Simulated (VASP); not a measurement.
# Si3B2C2 (P4/mmm) in VASP: relaxation of cell and atoms with PBE

Aim: the relaxation of cell and atoms of Si3B2C2 with PBE.

All numbers are computed with VASP 6.6.1; they aren't measurements. Logs are shortened: lines on timing, memory, paths and dates and some standing lists are left out, and cuts for length are marked.

## 1. The cell of the first run

Symmetry: P4/mmm, No. 123, tetragonal system. Conventional cell: a = 4.042 Å, b = 4.042 Å, c = 5.401 Å, α = 90.00°, β = 90.00°, γ = 90.00°. Within 2.7 Å of Si (site symmetry mmm) lie 2 Si at 2.02 Å and 2 C at 2.02 Å and 4 B at 2.42 Å. Si (site symmetry 4/mmm) has 4 Si at 2.02 Å and 6 C at 2.70 to 2.86 Å within 2.9 Å. B (site symmetry 4mm) has 1 C at 1.33 Å within 1.8 Å. Within 3.6 Å of C (site symmetry 4/mmm) lie 10 Si at 2.70 to 3.37 Å and 8 B at 3.17 Å. Within 1.8 Å of C (site symmetry 4/mmm) lie 2 B at 1.33 Å.

The cell was generated, and may not be a known phase.

## 2. Relaxation of cell and atoms, PBE

INCAR reads:

```
PREC     = Accurate       # precision mode
ENCUT    = 600            # plane-wave cutoff, eV
EDIFF    = 1E-7           # SCF threshold, eV
ISMEAR   = 0              # smearing method
SIGMA    = 0.2            # smearing width, eV
LREAL    = False          # projectors in reciprocal space
LASPH    = True           # aspherical terms in the spheres
NELM     = 120            # most SCF steps
ALGO     = Normal         # electronic algorithm
ISIF     = 3              # what is computed and relaxed
LWAVE    = False          # write WAVECAR
LCHARG   = False          # write CHGCAR
GGA      = PE             # functional
IBRION   = 2              # ionic algorithm
NSW      = 36             # ionic steps
EDIFFG   = -0.08          # ionic threshold
GGA_COMPAT= False        
NELMIN   = 4
```

KPOINTS reads:

```
regular mesh
0
Gamma
  4 4 3
```

POSCAR reads:

```
Si3B2C2
1.0
    4.0424908500      0.0000000000      0.0000000000
    0.0000000000      4.0424908500      0.0000000000
    0.0000000000      0.0000000000      5.4006340500
Si B C
3 2 2
Direct
    0.0000000000      0.5000000000      0.0000000000
    0.5000000000      0.0000000000      0.0000000000
    0.0000000000      0.0000000000      0.0000000000
    0.5000000000      0.5000000000      0.7536702800
    0.5000000000      0.5000000000      0.2463297200
    0.0000000000      0.0000000000      0.5000000000
    0.5000000000      0.5000000000      0.0000000000
```

Potentials or basis: VASP PAW PBE potentials, release 64 (Si, B, C).

Launch:

```sh
$ cat potpaw_PBE.64/Si/POTCAR potpaw_PBE.64/B/POTCAR potpaw_PBE.64/C/POTCAR > POTCAR
$ mpirun -np 1 vasp_std > vasp.out
```

OUTCAR:

```text
PREC = Accurate
   ENCUT = 600
   EDIFF = 1E-7
   ISMEAR = 0
   LREAL = False
   LASPH = True
   NELM = 120
   ISIF = 3
   GGA = PE
   IBRION = 2
   NSW = 36
   EDIFFG = -0.08
   NELMIN = 4

 ion  position               nearest neighbor table
   1  0.000  0.500  0.000-   3 2.02   7 2.02   3 2.02   7 2.02   5 2.42   4 2.42   5 2.42   4 2.42
                             2 2.86   2 2.86   2 2.86   2 2.86
   2  0.500  0.000  0.000-   3 2.02   7 2.02   7 2.02   3 2.02   4 2.42   5 2.42   5 2.42   4 2.42
                             1 2.86   1 2.86   1 2.86   1 2.86
   3  0.000  0.000  0.000-   1 2.02   2 2.02   1 2.02   2 2.02
   4  0.500  0.500  0.754-   7 1.33   2 2.42   1 2.42   2 2.42   1 2.42
   5  0.500  0.500  0.246-   7 1.33   2 2.42   1 2.42   2 2.42   1 2.42
   6  0.000  0.000  0.500-
   7  0.500  0.500  0.000-   4 1.33   5 1.33   1 2.02   2 2.02   2 2.02   1 2.02

  LATTYP: Found a simple tetragonal cell.
 ALAT       =     4.0424908500
 C/A-ratio  =     1.3359669200

  Lattice vectors:

 A1 = (   4.0424908500,   0.0000000000,   0.0000000000)
 A2 = (   0.0000000000,   4.0424908500,   0.0000000000)
 A3 = (   0.0000000000,   0.0000000000,   5.4006340500)

Analysis of symmetry for initial positions (statically):
=====================================================================
 Subroutine PRICEL returns:
 Original cell was already a primitive cell.

 Routine SETGRP: Setting up the symmetry group for a
 simple tetragonal supercell.

 Subroutine GETGRP returns: Found 16 space group operations
 (whereof 16 operations were pure point group operations)
 out of a pool of 16 trial point group operations.

The static configuration has the point symmetry D_4h.

Analysis of symmetry for dynamics (positions and initial velocities):
=====================================================================
 Subroutine PRICEL returns:
 Original cell was already a primitive cell.

 Routine SETGRP: Setting up the symmetry group for a
 simple tetragonal supercell.

 Subroutine GETGRP returns: Found 16 space group operations
 (whereof 16 operations were pure point group operations)
 out of a pool of 16 trial point group operations.

The dynamic configuration has the point symmetry D_4h.

 Subroutine INISYM returns: Found 16 space group operations
 (whereof 16 operations are pure point group operations),
 and found     1 'primitive' translations

----------------------------------------------------------------------------------------

                                     Primitive cell

  volume of cell :      88.2557

  direct lattice vectors                    reciprocal lattice vectors
     4.042490850  0.000000000  0.000000000     0.247372236  0.000000000  0.000000000
     0.000000000  4.042490850  0.000000000     0.000000000  0.247372236  0.000000000
     0.000000000  0.000000000  5.400634050     0.000000000  0.000000000  0.185163444

  length of vectors
     4.042490850  4.042490850  5.400634050     0.247372236  0.247372236  0.185163444

  position of ions in fractional coordinates (direct lattice)
     0.000000000  0.500000000  0.000000000
     0.500000000  0.000000000  0.000000000
     0.000000000  0.000000000  0.000000000
     0.500000000  0.500000000  0.753670280
     0.500000000  0.500000000  0.246329720
     0.000000000  0.000000000  0.500000000
     0.500000000  0.500000000  0.000000000

  ion indices of the primitive-cell ions
   primitive index   ion index
                 1           1
                 2           2
                 3           3
                 4           4
                 5           5
                 6           6
                 7           7

----------------------------------------------------------------------------------------

 KPOINTS: regular mesh

Automatic generation of k-mesh.
 Grid dimensions read from file:
 generate k-points for:    4    4    3

 Generating k-lattice:

  Cartesian coordinates                     Fractional coordinates (reciprocal lattice)
     0.061843059  0.000000000  0.000000000     0.250000000  0.000000000  0.000000000
     0.000000000  0.061843059  0.000000000     0.000000000  0.250000000  0.000000000
     0.000000000  0.000000000  0.061721148     0.000000000  0.000000000  0.333333333

  Length of vectors
     0.061843059  0.061843059  0.061721148

  Shift w.r.t. Gamma in fractional coordinates (k-lattice)
     0.000000000  0.000000000  0.000000000

 Subroutine IBZKPT returns following result:
 ===========================================

 Found     12 irreducible k-points:

 Following reciprocal coordinates:
            Coordinates               Weight
  0.000000  0.000000  0.000000      1.000000
  0.250000  0.000000  0.000000      4.000000
  0.500000  0.000000  0.000000      2.000000
  0.250000  0.250000  0.000000      4.000000
  0.500000  0.250000  0.000000      4.000000
  0.500000  0.500000  0.000000      1.000000
  0.000000  0.000000  0.333333      2.000000
  0.250000  0.000000  0.333333      8.000000
  0.500000  0.000000  0.333333      4.000000
  0.250000  0.250000  0.333333      8.000000
  0.500000  0.250000  0.333333      8.000000
  0.500000  0.500000  0.333333      2.000000
   k-points           NKPTS =     12   k-points in BZ     NKDIM =     12   number of bands    NBANDS=     17
   number of dos      NEDOS =    301   number of ions     NIONS =      7
   total plane-waves  NPLWV =  49152
   dimension x,y,z NGX =    32 NGY =   32 NGZ =   48
   dimension x,y,z NGXF=    64 NGYF=   64 NGZF=   96
   ions per type =               3   2   2
   NGX,Y,Z   is equivalent  to a cutoff of  13.16, 13.16, 14.78 a.u.
   NGXF,Y,Z  is equivalent  to a cutoff of  26.32, 26.32, 29.55 a.u.
 SYSTEM =  unknown system
   PREC   = accura    normal or accurate (medium, high low for compatibility)
   ISTART =      0    job   : 0-new  1-cont  2-samecut
   ICHARG =      2    charge: 1-file 2-atom 10-const
   ISPIN  =      1    spin polarized calculation?
   LNONCOLLINEAR =      F non collinear calculations
   LSORBIT =      F    spin-orbit coupling
   LASPH  =      T    aspherical Exc in radial PAW
   ENCUT  =  600.0 eV  44.10 Ry    6.64 a.u.   8.07  8.07 10.79*2*pi/ulx,y,z
   NELM   =    120;   NELMIN=  4; NELMDL= -5     # of ELM steps
   EDIFF  = 0.1E-06   stopping-criterion for ELM
   LREAL  =      F    real-space projection
   EDIFFG = -.8E-01   stopping-criterion for IOM
   NSW    =     36    number of steps for IOM
   IBRION =      2    ionic relax: 0-MD 1-quasi-New 2-CG
   NFREE  =      1    steps in history (QN), initial steepest desc. (CG)
   ISIF   =      3    stress and relaxation
   ISYM   =      2    0-nonsym 1-usesym 2-fastsym
   POTIM  = 0.5000    time-step for ionic-motion
   TEBEG  =    0.0;   TEEND  =   0.0 temperature during run
   PSTRESS=    0.0 pullay stress
   NELECT =      26.0000    total number of electrons
   NUPDOWN=      -1.0000    fix difference up-down
   EMIN   =  10.00;   EMAX   =-10.00  energy-range for DOS
   EFERMI =   0.00;   METHOD = LEGACY
   ISMEAR =     0;   SIGMA  =   0.20  broadening in eV -4-tet -1-fermi 0-gaus
   EFERMI_NEDOS =   21; number of points for ismear=-14 and -15
   IALGO  =     38    algorithm
   IMIX   =      4    mixing-type and parameters
     AMIX     =   0.40;   BMIX     =  1.00
     AMIX_MAG =   1.60;   BMIX_MAG =  1.00
  volume/ion in A,a.u.               =      12.61        85.08
  Fermi-wavevector in a.u.,A,eV,Ry     =   1.089310  2.058498 16.144636  1.186597
  Thomas-Fermi vector in A             =   2.225511
   LORBIT       =      0    0 simple, 1 ext, 2 COOP (PROOUT), +10 PAW based schemes
   GGA     = PE    functional components
   LHFCALC =     F    Hartree Fock is set to
   AEXX    =    0.0000 exact exchange contribution
   IVDW    =     0    specifies the selected vdW correction
   LEPSILON=     F    determine dielectric tensor
   LRPA    =     F    only Hartree local field effects (RPA)
 conjugate gradient relaxation of ions
 non-spin polarized calculation
 Gauss-broadening in eV      SIGMA  =   0.20
  energy-cutoff  :      600.00
  volume of cell :       88.26
 maximum number of plane-waves:      2984
   NGX = 17   NGY = 17   NGZ = 21

--------------------------------------- Ionic step        1  -------------------------------------------

 number of electron      26.0000001 magnetization

 Free energy of the ion-electron system (eV)
  ---------------------------------------------------
  ext. energy  EPLUGINS =         0.00000000
  ---------------------------------------------------
  free energy    TOTEN  =       -29.05852850 eV

  energy without entropy =      -28.97306849  energy(sigma->0) =      -29.01579849

------------------------ aborting loop because EDIFF is reached ----------------------------------------

  FORCE on cell =-STRESS in cart. coord.  units (eV):
  Direction    XX          YY          ZZ          XY          YZ          ZX
  --------------------------------------------------------------------------------------
  -------------------------------------------------------------------------------------
  Total       28.5795181     28.5795181      4.0203757      0.0000000     -0.0000000      0.0000000
  in kB      518.8270872    518.8270872     72.9851289      0.0000000     -0.0000000      0.0000000
  external PRESSURE =     370.2131011 kB  Pullay stress =       0.0000000 kB
[... 351 lines left out ...]
  FREE ENERGIE OF THE ION-ELECTRON SYSTEM (eV)
  ---------------------------------------------------
  free  energy   TOTEN  =       -33.3649609743 eV

  energy  without entropy=      -33.2774396612  energy(sigma->0) =      -33.32120032

[... ionic steps 4 to 11 ...]

--------------------------------------- Ionic step       12  -------------------------------------------

 number of electron      25.9999997 magnetization

------------------------ aborting loop because EDIFF is reached ----------------------------------------

  FORCE on cell =-STRESS in cart. coord.  units (eV):
  Direction    XX          YY          ZZ          XY          YZ          ZX
  --------------------------------------------------------------------------------------
  -------------------------------------------------------------------------------------
  Total       -0.1479297     -0.1479297     -0.6263610      0.0000000      0.0000000      0.0000000
  in kB       -2.4125723     -2.4125723    -10.2152673      0.0000000      0.0000000      0.0000000
  external PRESSURE =      -5.0134707 kB  Pullay stress =       0.0000000 kB
[... 314 lines left out ...]
  energy  without entropy=      -38.7571551109  energy(sigma->0) =      -38.78779729

--------------------------------------- Ionic step       14  -------------------------------------------

 number of electron      25.9999997 magnetization

 Free energy of the ion-electron system (eV)
  ---------------------------------------------------
  ext. energy  EPLUGINS =         0.00000000
  ---------------------------------------------------
  free energy    TOTEN  =       -38.83352167 eV

  energy without entropy =      -38.77249309  energy(sigma->0) =      -38.80300738

 E-fermi :   5.3040     XC(G=0):  -9.9668

 val. band max:        5.3037438551   @ k =   0.5000   0.2500   0.0000
 cond. band min:       5.3267198320   @ k =   0.5000   0.0000   0.0000
 fundamental gap:      0.0229759769
 Fermi energy:         5.3040108175

 k-point     1 :       0.0000    0.0000    0.0000
  band No.  band energies     occupation
      1      -9.5066      2.00000
      2      -6.0033      2.00000
      3      -3.1356      2.00000
      4      -1.7638      2.00000
      5      -1.6284      2.00000
      6      -1.6284      2.00000
[... 263 lines left out ...]
  FREE ENERGIE OF THE ION-ELECTRON SYSTEM (eV)
  ---------------------------------------------------
  free  energy   TOTEN  =       -38.8335216730 eV

  energy  without entropy=      -38.7724930898  energy(sigma->0) =      -38.80300738

 reached required accuracy - stopping structural energy minimisation
```

It took 3.7 min on 1 thread of Intel Xeon (Emerald Rapids), shared host; peak memory 0.22 GiB.

What came out:

| Item | Value |
| --- | --- |
| Free energy | -38.8335 eV |
| Relaxed volume | 13.96 Å³/atom |
| Relaxed cell | a = 4.782 Å, b = 4.782 Å, c = 4.274 Å, α = 90.00°, β = 90.00°, γ = 90.00° |
| Space group after relaxing (to 0.1 Å) | P4/mmm (No. 123) |
| Energy gained by relaxing | 1396.4 meV/atom |
| Ionic steps | 14 |
| Pressure after relaxing | -0.1 GPa |
| Largest force after relaxing | 0.010 eV/Å |
| Band gap on the k mesh | zero (bands 13 and 14 overlap by 1.79 eV) |

Forces in eV/Å, atoms in the order of the input:
```
Si   0.000  0.000  0.000
Si   0.000  0.000  0.000
Si   0.000  0.000  0.000
B    0.000  0.000  0.010
B    0.000  0.000 -0.010
C    0.000  0.000  0.000
C    0.000  0.000  0.000
```

Step by step:
| step | energy change (eV) | largest force (eV/Å) | pressure (GPa) | volume (Å³) |
| --- | --- | --- | --- | --- |
| 1 | 0.0000 | 7.8147 | 37.02 | 88.26 |
| 2 | -3.4606 | 0.8950 | -20.93 | 129.95 |
| 3 | -4.3064 | 0.2147 | -12.15 | 112.13 |
| 4 | -9.1821 | 3.2711 | -8.59 | 106.51 |
| 5 | -9.6400 | 2.3097 | -2.18 | 104.08 |
| 6 | -9.6389 | 2.0763 | -1.39 | 103.83 |
| 7 | -8.0336 | 17.5813 | 2.69 | 101.50 |
| 8 | -9.6718 | 0.0985 | -1.34 | 103.48 |
| 9 | -9.7332 | 0.0713 | -2.19 | 102.04 |
| 10 | -9.7515 | 0.2311 | -2.70 | 100.78 |
| 11 | -9.7677 | 0.8338 | 0.54 | 97.14 |
| 12 | -9.7718 | 0.5036 | -0.50 | 98.24 |
| 13 | -9.7599 | 1.1795 | 0.98 | 96.65 |
| 14 | -9.7750 | 0.0104 | -0.05 | 97.73 |

Final structure:
```
Si B C
1.0
     4.78181    0.00000    0.00000
     0.00000    4.78181    0.00000
     0.00000    0.00000    4.27394
Si B C
3 2 2
Cartesian
  0.0000 2.3909 0.0000
  2.3909 0.0000 0.0000
  0.0000 0.0000 0.0000
  2.3909 2.3909 2.8864
  2.3909 2.3909 1.3876
  0.0000 0.0000 2.1370
  2.3909 2.3909 0.0000
```

Caveat: the k points lie up to 0.49 Å⁻¹ apart in the final cell, too coarse for converged energies and pressures of a metal; a cell axis changed by over 15 % at a fixed basis, so the end point is rough.

The gap in the log of VASP goes by the Fermi energy; the results here count the filled bands.